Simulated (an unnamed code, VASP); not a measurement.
## One calculation of SiO2, two programs

```
Si O
1.0
     5.06907    0.00000    0.00000
    -2.53454    4.38995    0.00000
     0.00000    0.00000    8.55849
Si O
4 8
Direct
  0.66667 0.33333 0.93713
  0.66667 0.33333 0.56287
  0.33333 0.66667 0.06287
  0.33333 0.66667 0.43713
  0.00000 0.42126 0.00000
  0.42126 0.42126 0.50000
  0.57874 0.00000 0.50000
  0.57874 0.57874 0.00000
  0.00000 0.57874 0.50000
  0.66667 0.33333 0.75000
  0.33333 0.66667 0.25000
  0.42126 0.00000 0.00000
```

Alike in both runs: task electric field gradients; functional HSE06; k mesh 4 × 4 × 2; occupations fermi-dirac, width 0.02 eV; no spin polarisation.

```csv
,VASP,unnamed code
version,VASP 6.6.1,unnamed code
potentials or method,"VASP PAW PBE potentials, release 64 (Si, O)","plane-wave PAW, scalar-relativistic"
plane-wave cutoff (eV),520,420
valence electrons in the cell,64,64
```

The unnamed code gave:

```
gap on the k mesh at the Fermi level (eV)            : 7.34
pressure (GPa)                                       : -0.1
rms of the force components (eV/Å)                   : 0.009
size of Vzz on the site where it differs most (V/Å²) : 103.6
```

**Question.** What did VASP give for the same quantities?

**Answer.** gap on the k mesh at the Fermi level (eV): 7.34; pressure (GPa): -0.2; rms of the force components (eV/Å): 0.013; size of Vzz on the site where it differs most (V/Å²): 99.5.

Atom by atom the forces differ by 0.008 eV/Å (rms over components). The unnamed code's warnings: stress exchange threshold loose, stress scf threshold loose, xc potential rough in thin density.

Run times:

- unnamed code: 116 s of wall time on 1 thread of an Arm Neoverse V1, started by `dft run input.yaml --threads 1 --pin off --max-ram 3072MiB --backend cpu --events-out ev --progress --plain --runs-dir out`.

Each run was timed once on a host shared with other jobs, which can slow it. A run may also have computed things that aren't shown. The unnamed code was a development build.
